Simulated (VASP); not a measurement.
# W32F (a cell with a defect) in VASP: further runs, part 2 of 2

VASP 6.6.1. Earlier steps stand in the parts before.

**3. Single point, PBE**

File INCAR:

```
SYSTEM = W32F
  ALGO = Normal
  EDIFF = 1E-6
  ENCUT = 520
  GGA = PE
  ISIF = 2
  ISMEAR = 1
  LASPH = .True.
  LCHARG = .False.
  LREAL = Auto
  LUSENCCL = .False.
  LWAVE = .False.
  NBANDS = 250
  NELM = 80
  PREC = Accurate
  SIGMA = 0.1
```

File KPOINTS:

```
k-points
0
Gamma
  2 2 2
  0 0 0
```

File POSCAR:

```
W32F
1.0
    0.0000000000      6.3684112200      6.3684112200
    6.3684112200      0.0000000000      6.3684112200
    6.3684112200      6.3684112200      0.0000000000
W F
32 1
Direct
   -0.0051897559     -0.0016320397      0.0048358215
    0.1220718124      0.1230554173      0.1318824226
    0.2483269289      0.2496888070      0.2496354185
    0.3965722239      0.3607573256      0.3450852849
   -0.0060346292      0.0087657656      0.5024042716
    0.1225779826      0.1270349813      0.6270380260
    0.2479158373      0.2210512091      0.7818420997
    0.3733001714      0.3762707710      0.8760381212
   -0.0029897567      0.5003342105      0.0047492222
    0.1231851199      0.6263936737      0.1268533818
    0.2478769736      0.7570824706      0.2461355660
    0.3727860714      0.8764030474      0.3766143418
   -0.0130429706      0.5048832258      0.4981292650
    0.0988902064      0.6592585427      0.6421180038
    0.2476788865      0.7535022212      0.7535117998
    0.3739401269      0.8710581507      0.8801437763
    0.5008907072     -0.0016164157      0.0047843958
    0.6274352993      0.1220020148      0.1221081637
    0.7514791892      0.2496833896      0.2496519846
    0.8720910614      0.3778754884      0.3769713382
    0.4991175020     -0.0017487093      0.5026091107
    0.6223165187      0.1271096467      0.6269666581
    0.7478011918      0.2505105975      0.7527537614
    0.8734391213      0.3762673950      0.8760584559
    0.5018719567      0.5007464012     -0.0053297438
    0.6226349655      0.6263627398      0.1268510264
    0.7478367579      0.7529271956      0.2501127746
    0.8732778566      0.8763966878      0.3766145773
    0.5088243187      0.5048482877      0.4982218312
    0.6238800955      0.6261387436      0.6251639322
    0.7444322981      0.7534796096      0.7534785105
    0.8681541297      0.8811672655      0.8814838279
    0.2474307085      0.4502816167      0.5534403132
```

Potentials or basis: VASP PAW PBE potentials, release 64 (W_sv, F).

Launch:

```sh
$ cat potpaw_PBE.64/W_sv/POTCAR potpaw_PBE.64/F/POTCAR > POTCAR
$ mpirun -np 1 vasp_std > vasp.out
```

OUTCAR:

```text
SYSTEM = W32F
   EDIFF = 1E-6
   ENCUT = 520
   GGA = PE
   ISIF = 2
   ISMEAR = 1
   LASPH = .True.
   LREAL = Auto
   NELM = 80
   PREC = Accurate

 ion  position               nearest neighbor table
   1  0.995  0.998  0.005-  32 2.70  18 2.70  28 2.73  10 2.74   6 2.78  24 2.78   2 2.79  16 2.79
                             7 3.04  27 3.14  11 3.15  19 3.16  15 3.16  23 3.18
   2  0.122  0.123  0.132-   7 2.58  11 2.69  19 2.73   5 2.73   3 2.73   9 2.77  17 2.79   1 2.79
                            12 3.16  28 3.16  20 3.18  16 3.21   8 3.21  24 3.21
   3  0.248  0.250  0.250-   4 2.62   2 2.73  12 2.75   8 2.75  20 2.77  10 2.77   6 2.78  18 2.79
                             5 3.16  17 3.16   9 3.16  21 3.21  13 3.21  25 3.21
   4  0.397  0.361  0.345-  33 1.97  25 2.58   3 2.62  19 2.62  21 2.68  11 2.93  18 2.94  29 3.02
                            13 3.02  10 3.15  26 3.15   7 3.21  22 3.25   6 3.25
   5  0.994  0.009  0.502-  14 2.58  20 2.71   2 2.73   6 2.73  22 2.73  12 2.79  28 2.79  32 2.79
                            23 3.13  19 3.15   3 3.16  31 3.22  15 3.22  11 3.23
   6  0.123  0.127  0.627-   5 2.73  15 2.75  23 2.76   7 2.76  21 2.77   3 2.78   1 2.78  13 2.78
                            24 3.17  32 3.19  20 3.19  12 3.19  16 3.21   4 3.25
   7  0.248  0.221  0.782-  33 2.06  16 2.58   2 2.58   6 2.76  22 2.77  24 2.77   8 2.77   1 3.04
                            17 3.04  21 3.21   9 3.21   4 3.21  14 3.22  13 3.47  29 3.47
   8  0.373  0.376  0.876-  25 2.73   3 2.75  23 2.75   9 2.77   7 2.77  15 2.77  17 2.78  29 2.78
[... 2225 lines left out ...]

  FORCE on cell =-STRESS in cart. coord.  units (eV):
  Direction    XX          YY          ZZ          XY          YZ          ZX
  --------------------------------------------------------------------------------------
  -------------------------------------------------------------------------------------
  Total       29.0220446     18.8139591     18.8721416     -0.0821259     -3.7747688      0.0942648
  in kB       90.0150851     58.3535774     58.5340368     -0.2547227    -11.7078633      0.2923727
  external PRESSURE =      68.9675664 kB  Pullay stress =       0.0000000 kB

 VOLUME and BASIS-vectors are now :
 -----------------------------------------------------------------------------
  energy-cutoff  :      520.00
  volume of cell :      516.56
      direct lattice vectors                 reciprocal lattice vectors
     0.000000000  6.368411220  6.368411220    -0.078512518  0.078512518  0.078512518
     6.368411220  0.000000000  6.368411220     0.078512518 -0.078512518  0.078512518
     6.368411220  6.368411220  0.000000000     0.078512518  0.078512518 -0.078512518

 POSITION                                       TOTAL-FORCE (eV/Angst)
 -----------------------------------------------------------------------------------
      6.38881      6.36616     12.69338        -0.001812      0.010187      0.016294
      1.62355      1.61728      1.56107         0.007673      0.007566     -0.013791
      3.17990      3.17123      3.17157        -0.003722     -0.014859     -0.015003
      4.49510      4.72318      4.82299        -0.164607     -0.039752      0.053929
      3.25534      9.52950      6.38580         0.005745     -0.012863      0.008677
      4.80225      4.77386      1.58964        -0.001312     -0.005525      0.004871
[... 25 lines left out ...]
     11.22529     11.14241     11.14040        -0.019887     -0.003725      0.003666
      6.39211      5.10028      4.44332         0.004531     -0.010290     -0.001513
 -----------------------------------------------------------------------------------
    total drift:                                0.002848     -0.000896      0.003428

  FREE ENERGIE OF THE ION-ELECTRON SYSTEM (eV)
  ---------------------------------------------------
  free  energy   TOTEN  =      -413.4620296928 eV

  energy  without entropy=     -413.4538952399  energy(sigma->0) =     -413.45931821
```

stdout:

```text
Offloading initialized ...    1 GPUs detected
 POSCAR found type information on POSCAR W F
 POSCAR found :  2 types and      33 ions
 scaLAPACK will be used selectively (only on CPU)
 LDA part: xc-table for (Slater+PW92), standard interpolation
 POSCAR, INCAR and KPOINTS ok, starting setup
 FFT: planning ... GRIDC
 FFT: planning ... GRID_SOFT
 FFT: planning ... GRID
 WAVECAR not read
 entering main loop
```

It took 8.2 min on 1 × NVIDIA H100 80GB with 1 thread of AMD EPYC 7R13 (Zen 3), shared host; peak memory 2 GiB.

What came out:

```yaml
Free_energy: -413.4620 eV
Pressure: 6.9 GPa
Largest_force: 0.178 eV/Å
Band_gap_on_the_k_mesh: zero (an odd number of electrons rules out a gap without spin polarisation)
```

Forces on the atoms (eV/Å):
```
W   -0.002  0.010  0.016
W    0.008  0.008 -0.014
W   -0.004 -0.015 -0.015
W   -0.165 -0.040  0.054
W    0.006 -0.013  0.009
W   -0.001 -0.006  0.005
W    0.014  0.058 -0.036
W   -0.003 -0.007 -0.008
W    0.012 -0.005  0.003
W   -0.002 -0.004  0.002
W   -0.002  0.005  0.002
W    0.006 -0.001 -0.012
W    0.005  0.013 -0.005
W    0.110 -0.003  0.007
W    0.010  0.003  0.012
W   -0.005  0.004 -0.010
W    0.000 -0.008 -0.002
W   -0.006  0.006 -0.003
W   -0.003  0.004  0.005
W    0.008 -0.007  0.002
W    0.009  0.001 -0.006
W   -0.002  0.000  0.001
W   -0.005  0.005  0.004
W   -0.004  0.002 -0.004
W    0.002  0.000 -0.008
W   -0.002 -0.007 -0.003
W    0.006  0.015  0.012
W    0.004  0.003 -0.004
W    0.002  0.011  0.004
W    0.005 -0.003 -0.005
W    0.015 -0.017 -0.006
W   -0.020 -0.004  0.004
F    0.005 -0.010 -0.002
```

Stress tensor (GPa, compression positive):
```
 9.00 -0.03  0.03
-0.03  5.84 -1.17
 0.03 -1.17  5.85
```

Caveat: the k points lie up to 0.43 Å⁻¹ apart, too coarse for converged energies and pressures of a metal; spin-orbit coupling is left out, which moves the levels of the heavy elements.
